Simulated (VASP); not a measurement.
Write the native input for VASP 6.6.1 that does the following.

```
Task                   : single point
Functional             : PBE
Potentials or basis    : VASP PAW PBE potentials, release 64 (Ag, Fe, N)
Cutoff                 : 600 eV
k mesh                 : 8 × 8 × 8
Occupations            : fermi-dirac, width 0.1 eV
Spin                   : no spin polarisation
Dipole correction      : no
Further INCAR settings : ALGO = Normal; EDIFF = 1e-06; NBANDS = 39
```

The structure of FeAgN2 lies in POSCAR:

```
FeAgN2
1.0
    0.0000000000      4.6398630000      0.0000000000
    4.6398630000      0.0000000000      0.0000000000
    2.3199310000      2.3199310000     -4.6286410000
Ag Fe N
2 2 4
Direct
    0.0000000000      0.0000000000      0.0000000000
    0.7500000000      0.2500000000      0.5000000000
    0.5000000000      0.5000000000      0.0000000000
    0.2500000000      0.7500000000      0.5000000000
    0.3750000000      0.4107000000      0.7500000000
    0.5893000000      0.1250000000      0.2500000000
    0.8750000000      0.8393000000      0.7500000000
    0.1607000000      0.6250000000      0.2500000000
```

The input as run:

INCAR

```
SYSTEM = FeAgN2
ALGO = Normal
EDIFF = 1E-6
ENCUT = 600
GGA = PE
GGA_COMPAT = .FALSE.
ISIF = 2
ISMEAR = -1
LASPH = .TRUE.
LCHARG = .TRUE.
LELF = .TRUE.
LREAL = .FALSE.
LVHAR = .TRUE.
LWAVE = .FALSE.
NBANDS = 39
NELM = 120
PREC = Accurate
SIGMA = 0.1
```

KPOINTS

```
k-points
0
G
  8 8 8
  0 0 0
```

Potentials or basis: VASP PAW PBE potentials, release 64 (Ag, Fe, N).

Launch:

```bash
$ cat potpaw_PBE.64/Ag/POTCAR potpaw_PBE.64/Fe/POTCAR potpaw_PBE.64/N/POTCAR > POTCAR
$ mpirun -np 1 vasp_std > vasp.out
```

It gave:

* Pressure: -8.4 GPa
* Largest force: 3.108 eV/Å
* Band gap on the k mesh: zero (bands 29 and 30 overlap by 0.88 eV)

Caveat: the stress differs along the axes, from -12 to -6 GPa; the run has no spin polarisation; forces of over 1 eV/Å act on the atoms, so gaps and moduli don't describe the material at rest.

Run time: 6.3 min on 1 thread of Intel(R) Xeon(R) Platinum 8259CL CPU @ 2.50GHz (Skylake/Cascade Lake), with other jobs on the host, peak memory 0.43 GiB.
